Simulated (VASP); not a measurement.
# Pt in VASP: single point with LDA

Aim: the single point of Pt with LDA.

Everything below comes from runs of VASP 6.6.1. Logs are shortened: lines on timing, memory, paths and dates and some standing lists are left out, and cuts for length are marked.

**1. The cell of the first run**

The cell holds a slab with vacuum, 8 atoms: a = 5.506 Å, b = 2.753 Å, c = 23.744 Å, α = 90.00°, β = 90.00°, γ = 120.00°.

**2. Single point, LDA**

File INCAR:

```
SYSTEM = Pt
PREC = Accurate
ENCUT = 520
EDIFF = 1E-6
ISMEAR = 0
SIGMA = 0.1
LREAL = .False.
LASPH = .True.
NELM = 80
ALGO = Normal
ISIF = 2
LWAVE = .False.
LCHARG = .True.
LDIPOL = .True.
IDIPOL = 3
DIPOL = 0.5 0.5 0.500
LELF = .True.
LVHAR = .True.
LVACPOTAV = .True.
NBANDS = 50
```

File KPOINTS:

```
Automatic mesh
0
Gamma
  6 12 1
  0 0 0
```

File POSCAR:

```
Pt
1.0
    5.5063844044      0.0000000000      0.0000000000
   -1.3765961011      2.3843343886      0.0000000000
    0.0000000000      0.0000000000     23.7439160592
Pt
8
Direct
    0.3333333333      0.3333333333      0.3579864408
    0.8333333333      0.3333333333      0.3579864408
    0.6666666667      0.6666666667      0.4526621469
    0.1666666667      0.6666666667      0.4526621469
   -0.0000000406     -0.0000000406      0.5463221086
    0.4999999594     -0.0000000406      0.5463221086
    0.3333330100      0.3333330100      0.6411675165
    0.8333330100      0.3333330100      0.6411675165
```

Potentials or basis: VASP PAW LDA potentials, release 64 (Pt).

Command:

```bash
$ cat potpaw_LDA.64/Pt/POTCAR > POTCAR
$ mpirun -np 1 vasp_std > vasp.out
```

OUTCAR:

```text
SYSTEM = Pt
   PREC = Accurate
   ENCUT = 520
   EDIFF = 1E-6
   ISMEAR = 0
   LREAL = .False.
   LASPH = .True.
   NELM = 80
   ISIF = 2

 ion  position               nearest neighbor table
   1  0.333  0.333  0.358-   4 2.75   4 2.75   3 2.75   2 2.75   2 2.75   2 2.75   2 2.75
   2  0.833  0.333  0.358-   3 2.75   3 2.75   4 2.75   1 2.75   1 2.75   1 2.75   1 2.75
   3  0.667  0.667  0.453-   5 2.73   6 2.73   6 2.73   2 2.75   2 2.75   1 2.75   4 2.75   4 2.75
                             4 2.75   4 2.75
   4  0.167  0.667  0.453-   6 2.73   5 2.73   5 2.73   1 2.75   1 2.75   2 2.75   3 2.75   3 2.75
                             3 2.75   3 2.75
   5  1.000  1.000  0.546-   3 2.73   4 2.73   4 2.73   6 2.75   6 2.75   6 2.75   6 2.75   7 2.76
                             8 2.76   8 2.76
   6  0.500  1.000  0.546-   4 2.73   3 2.73   3 2.73   5 2.75   5 2.75   5 2.75   5 2.75   8 2.76
                             7 2.76   7 2.76
   7  0.333  0.333  0.641-   8 2.75   8 2.75   8 2.75   8 2.75   5 2.76   6 2.76   6 2.76
   8  0.833  0.333  0.641-   7 2.75   7 2.75   7 2.75   7 2.75   6 2.76   5 2.76   5 2.76

  Warning from LATTYP: Monoclinic adjustment (A1->A3, A2->A1, A3->A2)!
  LATTYP: Found a simple orthorhombic cell.
 ALAT       =     2.7531922022
 B/A-ratio  =     1.7320508076
 C/A-ratio  =     8.6241403852

  Lattice vectors:

 A1 = (   1.3765961011,  -2.3843343886,   0.0000000000)
 A2 = (   4.1297883033,   2.3843343886,   0.0000000000)
 A3 = (   0.0000000000,   0.0000000000,  23.7439160592)

Analysis of symmetry for initial positions (statically):
=====================================================================
 Subroutine PRICEL returns following result:

  LATTYP: Found a hexagonal cell.
 ALAT       =     2.7531922022
 C/A-ratio  =     8.6241403852

  Lattice vectors:

 A1 = (   2.7531922022,   0.0000000000,   0.0000000000)
 A2 = (  -1.3765961011,   2.3843343886,   0.0000000000)
 A3 = (   0.0000000000,   0.0000000000,  23.7439160592)

   2 primitive cells build up your supercell.

 Routine SETGRP: Setting up the symmetry group for a
 simple orthorhombic supercell.

 Subroutine GETGRP returns: Found  2 space group operations
 (whereof  2 operations were pure point group operations)
 out of a pool of  8 trial point group operations.

The static configuration has the point symmetry C_1h.

Analysis of symmetry for dynamics (positions and initial velocities):
=====================================================================
 Subroutine PRICEL returns following result:

  LATTYP: Found a hexagonal cell.
 ALAT       =     2.7531922022
 C/A-ratio  =     8.6241403852

  Lattice vectors:

 A1 = (   2.7531922022,   0.0000000000,   0.0000000000)
 A2 = (  -1.3765961011,   2.3843343886,   0.0000000000)
 A3 = (   0.0000000000,   0.0000000000,  23.7439160592)

   2 primitive cells build up your supercell.

 Routine SETGRP: Setting up the symmetry group for a
 simple orthorhombic supercell.

 Subroutine GETGRP returns: Found  2 space group operations
 (whereof  2 operations were pure point group operations)
 out of a pool of  8 trial point group operations.

The dynamic configuration has the point symmetry C_1h.

 Subroutine INISYM returns: Found  2 space group operations
 (whereof  2 operations are pure point group operations),
 and found     2 'primitive' translations

----------------------------------------------------------------------------------------

                                     Primitive cell

  volume of cell :     155.8677

  direct lattice vectors                    reciprocal lattice vectors
     2.753192202  0.000000000  0.000000000     0.363214744  0.209702130  0.000000000
    -1.376596101  2.384334389  0.000000000     0.000000000  0.419404260  0.000000000
     0.000000000  0.000000000 23.743916059     0.000000000  0.000000000  0.042116052

  length of vectors
     2.753192202  2.753192202 23.743916059     0.419404260  0.419404260  0.042116052

  position of ions in fractional coordinates (direct lattice)
     0.666666667  0.333333333  0.357986441
     0.333333333  0.666666667  0.452662147
     0.999999919  0.999999959  0.546322109
     0.666666020  0.333333010  0.641167516

  ion indices of the primitive-cell ions
   primitive index   ion index
                 1           1
                 2           4
                 3           6
                 4           7

----------------------------------------------------------------------------------------

 KPOINTS: Automatic mesh

Automatic generation of k-mesh.
 Grid dimensions read from file:
 generate k-points for:    6   12    1

 Generating k-lattice:

  Cartesian coordinates                     Fractional coordinates (reciprocal lattice)
     0.030267895  0.017475178  0.000000000     0.166666667 -0.000000000  0.000000000
     0.000000000  0.034950355  0.000000000     0.000000000  0.083333333  0.000000000
     0.000000000  0.000000000  0.042116052     0.000000000  0.000000000  1.000000000

  Length of vectors
     0.034950355  0.034950355  0.042116052

  Shift w.r.t. Gamma in fractional coordinates (k-lattice)
     0.000000000  0.000000000  0.000000000

 Subroutine IBZKPT returns following result:
 ===========================================

 Found     25 irreducible k-points:

 Following reciprocal coordinates:
            Coordinates               Weight
  0.000000  0.000000  0.000000      1.000000
  0.166667 -0.000000  0.000000      2.000000
  0.333333 -0.000000  0.000000      2.000000
  0.500000 -0.000000  0.000000      1.000000
  0.000000  0.083333  0.000000      4.000000
  0.166667  0.083333  0.000000      4.000000
[... 16 lines left out ...]
  0.166667  0.500000  0.000000      2.000000
  0.333333  0.500000  0.000000      2.000000
   k-points           NKPTS =     25   k-points in BZ     NKDIM =     25   number of bands    NBANDS=     50
   number of dos      NEDOS =    301   number of ions     NIONS =      8
   total plane-waves  NPLWV = 151200
   dimension x,y,z NGX =    42 NGY =   20 NGZ =  180
   dimension x,y,z NGXF=    84 NGYF=   40 NGZF=  360
   ions per type =               8
   NGX,Y,Z   is equivalent  to a cutoff of  12.68, 12.08, 12.60 a.u.
   NGXF,Y,Z  is equivalent  to a cutoff of  25.36, 24.15, 25.21 a.u.
 SYSTEM =  Pt
   PREC   = accura    normal or accurate (medium, high low for compatibility)
   ISTART =      0    job   : 0-new  1-cont  2-samecut
   ICHARG =      2    charge: 1-file 2-atom 10-const
   ISPIN  =      1    spin polarized calculation?
   LNONCOLLINEAR =      F non collinear calculations
   LSORBIT =      F    spin-orbit coupling
   LASPH  =      T    aspherical Exc in radial PAW
   ENCUT  =  520.0 eV  38.22 Ry    6.18 a.u.  10.24  5.12 44.15*2*pi/ulx,y,z
   NELM   =     80;   NELMIN=  2; NELMDL= -5     # of ELM steps
   EDIFF  = 0.1E-05   stopping-criterion for ELM
   LREAL  =      F    real-space projection
   EDIFFG = 0.1E-04   stopping-criterion for IOM
   NSW    =      0    number of steps for IOM
   IBRION =     -1    ionic relax: 0-MD 1-quasi-New 2-CG
   NFREE  =      0    steps in history (QN), initial steepest desc. (CG)
   ISIF   =      2    stress and relaxation
   ISYM   =      2    0-nonsym 1-usesym 2-fastsym
   POTIM  = 0.5000    time-step for ionic-motion
   TEBEG  =    0.0;   TEEND  =   0.0 temperature during run
   PSTRESS=    0.0 pullay stress
   NELECT =      80.0000    total number of electrons
   NUPDOWN=      -1.0000    fix difference up-down
   EMIN   =  10.00;   EMAX   =-10.00  energy-range for DOS
   EFERMI =   0.00;   METHOD = LEGACY
   ISMEAR =     0;   SIGMA  =   0.10  broadening in eV -4-tet -1-fermi 0-gaus
   EFERMI_NEDOS =   21; number of points for ismear=-14 and -15
   IALGO  =     38    algorithm
   IMIX   =      4    mixing-type and parameters
     AMIX     =   0.40;   BMIX     =  1.00
     AMIX_MAG =   1.60;   BMIX_MAG =  1.00
  volume/ion in A,a.u.               =      38.97       262.96
  Fermi-wavevector in a.u.,A,eV,Ry     =   1.040342  1.965961 14.725743  1.082312
  Thomas-Fermi vector in A             =   2.174913
   LORBIT       =      0    0 simple, 1 ext, 2 COOP (PROOUT), +10 PAW based schemes
   GGA     = CA    functional components
   LHFCALC =     F    Hartree Fock is set to
   AEXX    =    0.0000 exact exchange contribution
   IVDW    =     0    specifies the selected vdW correction
   LEPSILON=     F    determine dielectric tensor
   LRPA    =     F    only Hartree local field effects (RPA)
 non-spin polarized calculation
 Gauss-broadening in eV      SIGMA  =   0.10
  energy-cutoff  :      520.00
  volume of cell :      311.74
 maximum number of plane-waves:      8442
 NGX is ok and might be reduce to    42

 dipolmoment           0.000000      0.000000     -0.000974 electrons x Angstroem

 number of electron      80.0000009 magnetization

 dipolmoment           0.000000      0.000000      0.000196 electrons x Angstroem

 Free energy of the ion-electron system (eV)
  ---------------------------------------------------
  ext. energy  EPLUGINS =         0.00000000
  ---------------------------------------------------
  free energy    TOTEN  =       -56.92661730 eV

  energy without entropy =      -56.87235660  energy(sigma->0) =      -56.89948695

 E-fermi :   0.5717     XC(G=0):  -6.0538

 val. band max:        0.4985586916   @ k =   0.5000   0.3333   0.0000
 cond. band min:       0.5824399863   @ k =   0.0000   0.0000   0.0000
 fundamental gap:      0.0838812947
 Fermi energy:         0.5716668256

 k-point     1 :       0.0000    0.0000    0.0000
  band No.  band energies     occupation
      1      -9.3644      2.00000
      2      -7.9507      2.00000
      3      -6.7965      2.00000
      4      -6.7903      2.00000
      5      -6.5818      2.00000
      6      -6.4365      2.00000
[... 42 lines left out ...]
     49       3.7041      0.00000
     50       6.3672      0.00000
[... 1217 lines left out ...]
     49       6.8586      0.00000
     50       6.8586      0.00000

 [... further k-points ...]

------------------------ aborting loop because EDIFF is reached ----------------------------------------

  FORCE on cell =-STRESS in cart. coord.  units (eV):
  Direction    XX          YY          ZZ          XY          YZ          ZX
  --------------------------------------------------------------------------------------
  -------------------------------------------------------------------------------------
  Total       -9.2956307     -9.2956133      0.4061283     -0.0000151      0.0000029      0.0000050
  in kB      -47.7752983    -47.7752087      2.0873138     -0.0000776      0.0000149      0.0000259
  external PRESSURE =     -31.1543977 kB  Pullay stress =       0.0000000 kB

 VOLUME and BASIS-vectors are now :
 -----------------------------------------------------------------------------
  energy-cutoff  :      520.00
  volume of cell :      311.74
      direct lattice vectors                 reciprocal lattice vectors
     5.506384404  0.000000000  0.000000000     0.181607372  0.104851065  0.000000000
    -1.376596101  2.384334389  0.000000000     0.000000000  0.419404260  0.000000000
     0.000000000  0.000000000 23.743916059     0.000000000  0.000000000  0.042116052

 POSITION                                       TOTAL-FORCE (eV/Angst)
 -----------------------------------------------------------------------------------
      1.37660      0.79478      8.50000        -0.000071     -0.000041     -0.052637
      4.12979      0.79478      8.50000        -0.000071     -0.000041     -0.052637
      2.75319      1.58956     10.74797         0.000116      0.000067      0.015679
      0.00000      1.58956     10.74797         0.000116      0.000067      0.015679
      4.12979      2.38433     12.97183         0.000012      0.000007      0.014109
      1.37660      2.38433     12.97183         0.000012      0.000007      0.014109
      1.37659      0.79478     15.22383        -0.000057     -0.000033      0.022849
      4.12979      0.79478     15.22383        -0.000057     -0.000033      0.022849
 -----------------------------------------------------------------------------------
    total drift:                               -0.000132     -0.000072      0.000591

  FREE ENERGIE OF THE ION-ELECTRON SYSTEM (eV)
  ---------------------------------------------------
  free  energy   TOTEN  =       -56.9266173041 eV

  energy  without entropy=      -56.8723566014  energy(sigma->0) =      -56.89948695

 vacuum level on the upper side and lower side of the slab         6.628         6.626
```

It took 15 min on 1 thread of Intel Xeon Platinum 8259CL at 2.50GHz (Skylake/Cascade Lake), shared host; peak memory 0.48 GiB.

Results:

| Property | Result |
| --- | --- |
| Free energy | -56.9266 eV |
| Largest force | 0.053 eV/Å |
| Band gap on the k mesh | zero (bands 40 and 41 overlap by 1.19 eV) |

Forces in eV/Å, atoms in the order of the input:
```
Pt   0.000  0.000 -0.053
Pt   0.000  0.000 -0.053
Pt   0.000  0.000  0.016
Pt   0.000  0.000  0.016
Pt   0.000  0.000  0.014
Pt   0.000  0.000  0.014
Pt   0.000  0.000  0.023
Pt   0.000  0.000  0.023
```

Levels at points of the mesh, in eV from the Fermi level:
```csv
k point,band 37,band 38,band 39,band 40,band 41,band 42,band 43,band 44
"(0.00, 0.00, 0.00)",-0.24,-0.10,0.01,0.01,0.09,0.28,0.53,0.58
"(0.50, 0.00, 0.00)",-1.31,-1.31,-1.10,-1.10,-0.54,-0.54,0.09,0.09
"(0.00, 0.50, 0.00)",0.58,0.58,0.62,0.62,0.91,0.91,2.41,2.41
"(0.50, 0.50, 0.00)",0.07,0.07,0.33,0.33,2.10,2.10,2.64,2.64
```

Caveat: spin-orbit coupling is left out, which moves the levels of the heavy elements.

The gap in the log of VASP goes by the Fermi energy; the results here count the filled bands.